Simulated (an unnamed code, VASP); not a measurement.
**W3I in VASP and in the unnamed code**

INCAR

```
SYSTEM = W3I
PREC = Accurate
ENCUT = 600
EDIFF = 1E-7
ISMEAR = 0
SIGMA = 0.1
LREAL = .False.
LASPH = .True.
NELM = 100
ALGO = Normal
ISIF = 3
LWAVE = .False.
LCHARG = .False.
GGA = PE
IBRION = 2
NSW = 100
EDIFFG = -0.01
```

The input KPOINTS:

```
Automatic mesh
0
Gamma
  12 12 12
  0 0 0
```

Contents of POSCAR:

```
W3I
1.0
    4.1653406153      0.0000000000      0.0000000000
    0.0000000000      4.1653406153      0.0000000000
    0.0000000000      0.0000000000      4.1653406153
W I
3 1
Direct
    0.0000000000      0.5000000000      0.5000000000
    0.5000000000      0.0000000000      0.5000000000
    0.5000000000      0.5000000000      0.0000000000
    0.0000000000      0.0000000000      0.0000000000
```

Input for the unnamed code:

```yaml
crystal:
  lattice:
    - [4.1653406153, 0.0, 0.0]
    - [0.0, 4.1653406153, 0.0]
    - [0.0, 0.0, 4.1653406153]
  atoms:
    - { symbol: W, position: [0.0, 0.5, 0.5] }
    - { symbol: W, position: [0.5, 0.0, 0.5] }
    - { symbol: W, position: [0.5, 0.5, 0.0] }
    - { symbol: I, position: [0.0, 0.0, 0.0] }
basis:
  ecutwfc: 420
kpoints:
  mp_grid: { grid: [12, 12, 12] }
hamiltonian:
  xc: pbe
scf:
  occupations: { method: gaussian, width: 0.1 }
output:
  forces: true
  stress: true
  eigenvalues: true
relax:
  adjacent_minimum: "off"
  f_tol: 0.01
  max_steps: 80
  cell: { stress_tol: 0.05 }
```

Alike in both runs: task relaxation of cell and atoms; functional PBE; k mesh 12 × 12 × 12; occupations gaussian, width 0.1 eV; no spin polarisation.

|  | VASP | unnamed code |
| --- | --- | --- |
| version | VASP 6.6.1 | unnamed code |
| potentials or method | VASP PAW PBE potentials, release 64 (W_sv, I) | scalar-relativistic, plane waves, PAW |
| plane-wave cutoff (eV) | 600 | 420 |
| valence electrons in the cell | 49 | 59 |

```csv
,VASP,unnamed code,unnamed code less VASP
"gap on the k mesh at the Fermi level, each at its own relaxed structure (eV)",none,none,-
relaxed volume (Å³/atom),17.90,17.89,-0.013
relaxed length of the cell vector where the two differ most in proportion (Å),4.153,4.152,-0.0010
```

A gap of «none» marks a metal or a gap that the smearing closes. VASP's potentials hold 49 valence electrons a cell and the unnamed code's 59, so a difference there can come from the potentials and not from the codes.

Neither program's run includes spin-orbit coupling.

How long it took:

|  | VASP | unnamed code |
| --- | --- | --- |
| wall time | not given | 31 s |
| run on | 1 core | 1 thread |
| processor | Intel Xeon 8259CL | Intel Xeon 6975P-C (Granite Rapids) |
| launch command | `mpirun -np 1 vasp_std > vasp.out` | `dft run input.yaml --threads 1 --pin off --max-ram 2560MiB --backend cpu --events-out ev --progress --plain --runs-dir out` |

Each time is that of a single run on a host shared with other jobs, which can slow it. The unnamed code's time covers its whole relaxation, of 5 steps. The unnamed code was a development build.
